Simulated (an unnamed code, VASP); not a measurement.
# Cs2H5F: VASP beside the unnamed code

```xyz
8
Lattice="6.3713 0.0000 0.0000 0.0000 6.3713 0.0000 0.0000 0.0000 4.4423" Properties=species:S:1:pos:R:3 pbc="T T T"
Cs    0.0000    3.1856    2.2212
Cs    3.1856    0.0000    2.2212
H     4.9969    4.9969    0.0000
H     1.3744    4.9969    0.0000
H     4.9969    1.3744    0.0000
H     0.0000    0.0000    2.2212
H     1.3744    1.3744    0.0000
F     0.0000    0.0000    0.0000
```

Change from the starting cell: species swapped into the Cs2MnF5 type (P4/mmm, No. 123).

Alike in both runs: functional PBE; k mesh 6 × 6 × 8; occupations gaussian, width 0.1 eV; collinear spin.

The unnamed code relaxed the structure, and its values are those at the end. VASP's run is a single point on that final structure, the one shown.

```csv
,VASP,unnamed code
version,VASP 6.6.1,unnamed code
potentials or method,"VASP PAW PBE potentials, release 64 (Cs_sv, H, F)","scalar-relativistic, plane waves, PAW"
plane-wave cutoff (eV),520,420
valence electrons in the cell,30,30
```

```csv
,VASP,unnamed code,unnamed code less VASP
gap on the k mesh at the Fermi level (eV),none,none,-
pressure (GPa),-0.1,0.0,+0.06
net moment per atom (μB),0.50,0.50,0.000
size of the moment on the site where the two differ most (μB),0.33,0.62,+0.286
```

Site moments also hang on the region over which each program counts them. A gap of «none» marks a metal or a gap that the smearing closes.

Spin-orbit coupling is off throughout.

Run times:

|  | VASP | unnamed code |
| --- | --- | --- |
| wall time | not given | 91 s |
| run on | 1 core | 1 thread |
| processor | Intel Xeon 8259CL | Arm Neoverse V2 |
| launch command | `mpirun -np 1 vasp_std > vasp.out` | `dft run input.yaml --threads 1 --pin off --max-ram 2048MiB --backend cpu --events-out ev --progress --plain --runs-dir out` |

Each time is that of a single run on a shared host, so it is rough. The unnamed code's time covers its whole relaxation, of 2 steps. The unnamed code was a development build.
